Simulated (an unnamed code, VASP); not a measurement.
**SiC: VASP beside the unnamed code**

```xyz
4
Lattice="3.0758 0.0077 0.0077 -1.5312 2.6599 0.0028 0.0126 0.0126 5.0475" Properties=species:S:1:pos:R:3 pbc="T T T"
Si    0.0045    1.7759    0.0276
Si    1.5465    0.8981    2.5530
C     0.0092    1.7806    1.9246
C     1.5512    0.9029    4.4499
```

Change from the starting cell: equal xy, yz and zx engineering shears of +0.5 %.

Alike in both runs: task relaxation of the atoms; functional PBEsol; k mesh 8 × 8 × 6; no spin polarisation.

|  | VASP | unnamed code |
| --- | --- | --- |
| version | VASP 6.6.1 | unnamed code |
| potentials or method | VASP PAW PBE potentials, release 64 (Si, C), cutoff 520 eV | all-electron LAPW, scalar-relativistic |
| occupations | gaussian, width 0.01 eV | fixed |

The unnamed code gave:

- gap on the k mesh at the Fermi level, each at its own relaxed structure (eV): 2.35

Which values does VASP return?

gap on the k mesh at the Fermi level, each at its own relaxed structure (eV): 2.34.

VASP's potentials were made for PBE, not for PBEsol. The unnamed code ran all-electron here, and VASP with PAW potentials.

Run times:

|  | VASP | unnamed code |
| --- | --- | --- |
| wall time | not given | 213 s |
| run on | 1 core | 2 threads |
| processor | virtual AMD Turin | Arm Neoverse V1 |
| launch command | `mpirun -np 1 vasp_std > vasp.out` | `dft run input.yaml --threads 2 --pin off --max-ram 6144MiB --backend cpu --events-out ev --progress --plain --runs-dir out` |

Each time is that of a single run on a host shared with other jobs, which can slow it. The unnamed code's time covers its whole relaxation, of 4 steps. The unnamed code was a development build.
